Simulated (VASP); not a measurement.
# Fe (Im-3m) in VASP: single point with PBEsol

Aim: the single point of Fe with PBEsol.

Program: VASP 6.6.1. These are calculated values, not measurements. Logs are shortened: lines on timing, memory, paths and dates and some standing lists are left out, and cuts for length are marked.

## (1) The cell of the first run

The structure is cubic, space group Im-3m (No. 229). Conventional cell: a = 2.727 Å, b = 2.727 Å, c = 2.727 Å, α = 90.00°, β = 90.00°, γ = 90.00°. Fe (site symmetry m-3m) has 14 Fe at 2.36 to 2.73 Å within 3.1 Å.

## (2) Single point, PBEsol

Input file INCAR:

```
ALGO     = Normal         # electronic algorithm
EDIFF    = 1E-6           # SCF threshold, eV
ENCUT    = 520            # plane-wave cutoff, eV
GGA      = PS             # functional
ISIF     = 2              # what is computed and relaxed
ISMEAR   = -1             # smearing method
LASPH    = True           # aspherical terms in the spheres
LCHARG   = False          # write CHGCAR
LREAL    = False          # projectors in reciprocal space
LWAVE    = False          # write WAVECAR
NBANDS   = 10             # bands
NELM     = 80             # most SCF steps
PREC     = Accurate       # precision mode
SIGMA    = 0.13605693000000002 # smearing width, eV
```

Input file KPOINTS:

```
k-points
0
Gamma
  17 17 17
```

Input file POSCAR:

```
Fe
1.0
   -1.3636475757      1.3636475757      1.3636475757
    1.3636475757     -1.3636475757      1.3636475757
    1.3636475757      1.3636475757     -1.3636475757
Fe
1
Direct
    0.0000000000      0.0000000000      0.0000000000
```

Potentials or basis: VASP PAW PBE potentials, release 64 (Fe).

The run is started by

```console
$ cat potpaw_PBE.64/Fe/POTCAR > POTCAR
$ mpirun -np 1 vasp_std > vasp.out
```

OUTCAR:

```text
EDIFF = 1E-6
   ENCUT = 520
   GGA = PS
   ISIF = 2
   ISMEAR = -1
   LASPH = True
   LREAL = False
   NELM = 80
   PREC = Accurate

 ion  position               nearest neighbor table
   1  0.000  0.000  0.000-

  LATTYP: Found a body centered cubic cell.
 ALAT       =     2.7272951514

  Lattice vectors:

 A1 = (  -1.3636475757,   1.3636475757,   1.3636475757)
 A2 = (   1.3636475757,  -1.3636475757,   1.3636475757)
 A3 = (   1.3636475757,   1.3636475757,  -1.3636475757)

Analysis of symmetry for initial positions (statically):
=====================================================================
 Subroutine PRICEL returns:
 Original cell was already a primitive cell.

 Routine SETGRP: Setting up the symmetry group for a
 body centered cubic supercell.

 Subroutine GETGRP returns: Found 48 space group operations
 (whereof 48 operations were pure point group operations)
 out of a pool of 48 trial point group operations.

The static configuration has the point symmetry O_h .

Analysis of symmetry for dynamics (positions and initial velocities):
=====================================================================
 Subroutine PRICEL returns:
 Original cell was already a primitive cell.

 Routine SETGRP: Setting up the symmetry group for a
 body centered cubic supercell.

 Subroutine GETGRP returns: Found 48 space group operations
 (whereof 48 operations were pure point group operations)
 out of a pool of 48 trial point group operations.

The dynamic configuration has the point symmetry O_h .

 Subroutine INISYM returns: Found 48 space group operations
 (whereof 48 operations are pure point group operations),
 and found     1 'primitive' translations

----------------------------------------------------------------------------------------

                                     Primitive cell

  volume of cell :      10.1430

  direct lattice vectors                    reciprocal lattice vectors
    -1.363647576  1.363647576  1.363647576     0.000000000  0.366663652  0.366663652
     1.363647576 -1.363647576  1.363647576     0.366663652  0.000000000  0.366663652
     1.363647576  1.363647576 -1.363647576     0.366663652  0.366663652  0.000000000

  length of vectors
     2.361906885  2.361906885  2.361906885     0.518540709  0.518540709  0.518540709

[... 75 lines left out ...]
   LASPH  =      T    aspherical Exc in radial PAW
   ENCUT  =  520.0 eV  38.22 Ry    6.18 a.u.   4.39  4.39  4.39*2*pi/ulx,y,z
   NELM   =     80;   NELMIN=  2; NELMDL= -5     # of ELM steps
   EDIFF  = 0.1E-05   stopping-criterion for ELM
   LREAL  =      F    real-space projection
   EDIFFG = 0.1E-04   stopping-criterion for IOM
   NSW    =      0    number of steps for IOM
   IBRION =     -1    ionic relax: 0-MD 1-quasi-New 2-CG
   NFREE  =      0    steps in history (QN), initial steepest desc. (CG)
   ISIF   =      2    stress and relaxation
   ISYM   =      2    0-nonsym 1-usesym 2-fastsym
   POTIM  = 0.5000    time-step for ionic-motion
   TEBEG  =    0.0;   TEEND  =   0.0 temperature during run
   PSTRESS=    0.0 pullay stress
   NELECT =       8.0000    total number of electrons
   NUPDOWN=      -1.0000    fix difference up-down
   EMIN   =  10.00;   EMAX   =-10.00  energy-range for DOS
   EFERMI =   0.00;   METHOD = LEGACY
   ISMEAR =    -1;   SIGMA  =   0.14  broadening in eV -4-tet -1-fermi 0-gaus
   EFERMI_NEDOS =   21; number of points for ismear=-14 and -15
   IALGO  =     38    algorithm
   IMIX   =      4    mixing-type and parameters
     AMIX     =   0.40;   BMIX     =  1.00
     AMIX_MAG =   1.60;   BMIX_MAG =  1.00
  volume/ion in A,a.u.               =      10.14        68.45
  Fermi-wavevector in a.u.,A,eV,Ry     =   1.512572  2.858346 31.128411  2.287874
  Thomas-Fermi vector in A             =   2.622478
   LORBIT       =      0    0 simple, 1 ext, 2 COOP (PROOUT), +10 PAW based schemes
   GGA     = PS    functional components
   LHFCALC =     F    Hartree Fock is set to
   AEXX    =    0.0000 exact exchange contribution
   IVDW    =     0    specifies the selected vdW correction
   LEPSILON=     F    determine dielectric tensor
   LRPA    =     F    only Hartree local field effects (RPA)
 non-spin polarized calculation
  energy-cutoff  :      520.00
  volume of cell :       10.14
 maximum number of plane-waves:       281
 NGX is ok and might be reduce to    18
   NGX =  9   NGY =  9   NGZ =  9

 number of electron       7.9999992 magnetization

 Free energy of the ion-electron system (eV)
  ---------------------------------------------------
  ext. energy  EPLUGINS =         0.00000000
  ---------------------------------------------------
  free energy    TOTEN  =        -8.61296080 eV

  energy without entropy =       -8.43365627  energy(sigma->0) =       -8.52330854

 E-fermi :   6.9546     XC(G=0): -13.9734

 val. band max:        6.9511495808   @ k =   0.1765   0.0000   0.0000
 cond. band min:       6.9615802531   @ k =   0.1176   0.0588  -0.0000
 fundamental gap:      0.0104306723
 Fermi energy:         6.9545832268

 k-point     1 :       0.0000    0.0000    0.0000
  band No.  band energies     occupation
      1      -2.1838      2.00000
      2       5.0856      2.00000
      3       5.0856      2.00000
      4       5.0856      2.00000
      5       6.9082      1.16887
      6       6.9082      1.16887
      7      32.9305      0.00000
      8      32.9305      0.00000
      9      32.9305      0.00000
     10      38.9626      0.00000
[... 287 lines left out ...]
 k-point    24 :       0.1765    0.1765    0.0000
  band No.  band energies     occupation
      1       1.3014      2.00000
      2       4.2461      2.00000
      3       4.3952      2.00000
      4       6.4890      1.93679
      5       7.1561      0.37055
      6       7.6078      0.01631
      7      23.6175      0.00000
      8      24.7672      0.00000
      9      30.6667      0.00000
     10      34.1431      0.00000

 [... further k-points ...]
[... 5 lines left out ...]
  --------------------------------------------------------------------------------------
  -------------------------------------------------------------------------------------
  Total        0.0027514      0.0027514      0.0027514      0.0000000      0.0000000     -0.0000000
  in kB        0.4346042      0.4346042      0.4346042      0.0000000      0.0000000     -0.0000000
  external PRESSURE =       0.4346042 kB  Pullay stress =       0.0000000 kB

 VOLUME and BASIS-vectors are now :
 -----------------------------------------------------------------------------
  energy-cutoff  :      520.00
  volume of cell :       10.14
      direct lattice vectors                 reciprocal lattice vectors
    -1.363647576  1.363647576  1.363647576     0.000000000  0.366663652  0.366663652
     1.363647576 -1.363647576  1.363647576     0.366663652  0.000000000  0.366663652
     1.363647576  1.363647576 -1.363647576     0.366663652  0.366663652  0.000000000

 POSITION                                       TOTAL-FORCE (eV/Angst)
 -----------------------------------------------------------------------------------
      0.00000      0.00000      0.00000         0.000000      0.000000      0.000000
 -----------------------------------------------------------------------------------
    total drift:                                0.000000      0.000000      0.000000

  FREE ENERGIE OF THE ION-ELECTRON SYSTEM (eV)
  ---------------------------------------------------
  free  energy   TOTEN  =        -8.6129608041 eV

  energy  without entropy=       -8.4336562699  energy(sigma->0) =       -8.52330854
```

It took 20 s on 1 thread of Intel Xeon 6975P-C, shared host; peak memory 0.13 GiB.

What came out:

```yaml
Free_energy: -8.6130 eV
Pressure: 0.0 GPa
Band_gap_on_the_k_mesh: zero (band 4 reaches 8.00 eV, above the bottom of band 5 at 5.88 eV)
```

Levels at points of the mesh, in eV from the Fermi level:
```tsv
k point	band 1	band 2	band 3	band 4	band 5	band 6	band 7	band 8	band 9
(0.00, 0.00, 0.00)	-9.14	-1.87	-1.87	-1.87	-0.05	-0.05	25.98	25.98	25.98
```

Caveat: the PAW data sets were made with another functional, which shifts forces and pressure a little; the run has no spin polarisation.
